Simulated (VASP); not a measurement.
Runs of VASP 6.6.1 on Na3BrO. The structure is that of space group Pm-3m (No. 221), or close to it. The cells are those of the table. 

```tsv
cell	gap on the mesh (eV)	pressure (GPa)
a = 4.492 Å, 5 atoms	2.02	1.3
a = 4.451 Å, 5 atoms	(c)	2.5
a = 4.651 Å, 5 atoms	1.73	-2.0
a = 4.573 Å, 5 atoms	(d)	(a)
a = 4.612 Å, 5 atoms	1.79	-1.3
a = 4.409 Å, 5 atoms	(b)	3.9
```

Alike in all rows: task single point; level PBEsol; potentials or basis VASP PAW PBE potentials, release 64 (Na_pv, Br, O); no spin polarisation; k mesh 4 × 4 × 4; cutoff (eV) 600; smearing gaussian 0.01 eV.

**Question.** Estimate the missing entries.

**Answer.** (a) -0.6; (b) 2.19; (c) 2.10; (d) 1.86.

Caveats: the PAW data sets were made with another functional, which shifts forces and pressure a little; the cell stands under pressure (at least some runs).

A k mesh can miss the band edges, and the runs leave out spin-orbit coupling on Br.

Timing: 6 timed runs behind this (PBEsol single point; inputs of 5 atoms) took 30 to 50 s of wall time each (median 38 s), on one MPI rank of Intel Xeon (Emerald Rapids) or Intel Xeon 8481C. Launch command: `mpirun -np 1 vasp_std > vasp.out`. The hosts were shared with other jobs.
